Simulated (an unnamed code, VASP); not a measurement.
## One calculation of AlGa3N2, two programs

File INCAR:

```
SYSTEM = AlGa3N2
  PREC = Accurate
  ENCUT = 600
  EDIFF = 1E-6
  ISMEAR = 0
  SIGMA = 0.1
  LREAL = .False.
  LASPH = .True.
  NELM = 60
  ALGO = Normal
  ISIF = 3
  LWAVE = .False.
  LCHARG = .False.
  GGA = PE
  IBRION = 2
  NSW = 100
  EDIFFG = -0.01
```

Contents of KPOINTS:

```
Automatic mesh
0
Gamma
  12 12 14
  0 0 0
```

File POSCAR:

```
AlGa3N2
1.0
    5.6969965088      0.0000000000      0.0000000000
   -2.8484982544      4.9337437019      0.0000000000
    0.0000000000      0.0000000000      2.8821962460
Al Ga N
1 3 2
Direct
    0.0000000000      0.0000000000      0.0000000000
    0.5000000000      0.5000000000      0.5000000000
    0.5000000000      0.0000000000      0.5000000000
    0.0000000000      0.5000000000      0.5000000000
    0.6666666667      0.3333333333      0.0000000000
    0.3333333333      0.6666666667      0.0000000000
```

Input for the unnamed code:

```yaml
crystal:
  lattice:
    - [5.6969965088, 0.0, 0.0]
    - [-2.8484982544, 4.9337437019, 0.0]
    - [0.0, 0.0, 2.882196246]
  atoms:
    - { symbol: Al, position: [0.0, 0.0, 0.0] }
    - { symbol: Ga, position: [0.5, 0.5, 0.5] }
    - { symbol: Ga, position: [0.5, 0.0, 0.5] }
    - { symbol: Ga, position: [0.0, 0.5, 0.5] }
    - { symbol: "N", position: [0.6666666667, 0.3333333333, 0.0] }
    - { symbol: "N", position: [0.3333333333, 0.6666666667, 0.0] }
basis:
  ecutwfc: 420
kpoints:
  mp_grid: { grid: [12, 12, 14] }
hamiltonian:
  xc: pbe
scf:
  occupations: { method: gaussian, width: 0.1 }
output:
  forces: true
  stress: true
  eigenvalues: true
  write_density: true
  write_potential: true
  elf: true
  volumetric_format: npy
relax:
  adjacent_minimum: "off"
  f_tol: 0.01
  max_steps: 80
  cell: { stress_tol: 0.05 }
```

Change from the starting cell: species swapped into the CeZn3Pd2 type (P6/mmm, No. 191).

Alike in both runs: task relaxation of cell and atoms; functional PBE; k mesh 12 × 12 × 14; occupations gaussian, width 0.1 eV; no spin polarisation.

```csv
,VASP,unnamed code
version,VASP 6.6.1,unnamed code
potentials or method,"VASP PAW PBE potentials, release 64 (Al, Ga_d, N)","scalar-relativistic, plane waves, PAW"
plane-wave cutoff (eV),600,420
valence electrons in the cell,52,52
```

VASP gave:

- gap on the k mesh at the Fermi level, each at its own relaxed structure (eV): none
- relaxed volume (Å³/atom): 13.56
- relaxed length of the cell vector where the two differ most in proportion (Å): 2.874

Task: What did the unnamed code give for the same quantities?

Result: gap on the k mesh at the Fermi level, each at its own relaxed structure (eV): none; relaxed volume (Å³/atom): 13.53; relaxed length of the cell vector where the two differ most in proportion (Å): 2.870.

A gap of «none» marks a metal or a gap that the smearing closes.

Cost of the runs:

- unnamed code: 80 s of wall time on 1 thread of an Arm Neoverse V2, started by `dft run input.yaml --threads 1 --pin off --max-ram 2560MiB --backend cpu --events-out ev --progress --plain --runs-dir out`.

Each time is that of a single run on a shared host, so it is rough. The unnamed code's time covers its whole relaxation, of 4 steps. The unnamed code was a development build. These times show the scale of the cost.
